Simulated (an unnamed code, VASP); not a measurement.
# B2SbP in VASP and in the unnamed code

```
CELL_PARAMETERS angstrom
1.73407 1.00117 5.68706
-1.73407 1.00117 5.68706
0.00000 -2.00233 5.68706
ATOMIC_POSITIONS crystal
P 0.00222 0.00222 0.00222
Sb 0.49912 0.49912 0.49912
B 0.63317 0.63317 0.63317
B 0.11550 0.11550 0.11550
```

Alike in both runs: task single point; functional HSE06; k mesh 4 × 4 × 4; no spin polarisation.

|  | VASP | unnamed code |
| --- | --- | --- |
| version | VASP 6.6.1 | unnamed code |
| potentials or method | VASP PAW PBE potentials, release 64 (P, Sb, B) | plane waves, PAW |
| plane-wave cutoff (eV) | 420 | 420 |
| occupations | gaussian, width 0.01 eV | fixed |
| valence electrons in the cell | 16 | 26 |

|  | VASP | unnamed code | unnamed code less VASP |
| --- | --- | --- | --- |
| gap on the k mesh at the Fermi level (eV) | 1.06 | 1.04 | -0.012 |
| rms of the force components (eV/Å) | 0.030 | 0.030 | -0.0007 |

Atom by atom the forces differ by 0.004 eV/Å (rms over components). VASP's potentials hold 16 valence electrons a cell and the unnamed code's 26, so a difference there can come from the potentials and not from the codes. The unnamed code's warnings: stress exchange threshold loose, stress scf threshold loose.

The k mesh is coarse, so the values compare programs but aren't converged. Neither program's run includes spin-orbit coupling.

Cost of the runs:

- unnamed code: 13 s of wall time on 4 threads of an Arm Neoverse V1, started by `dft run input.yaml --threads 4 --pin off --max-ram 3686MiB --backend cpu --events-out ev --progress --plain --runs-dir out`.

Each run was timed once on a shared host, so it is rough. A run may also have computed things that aren't shown. The unnamed code was a development build.
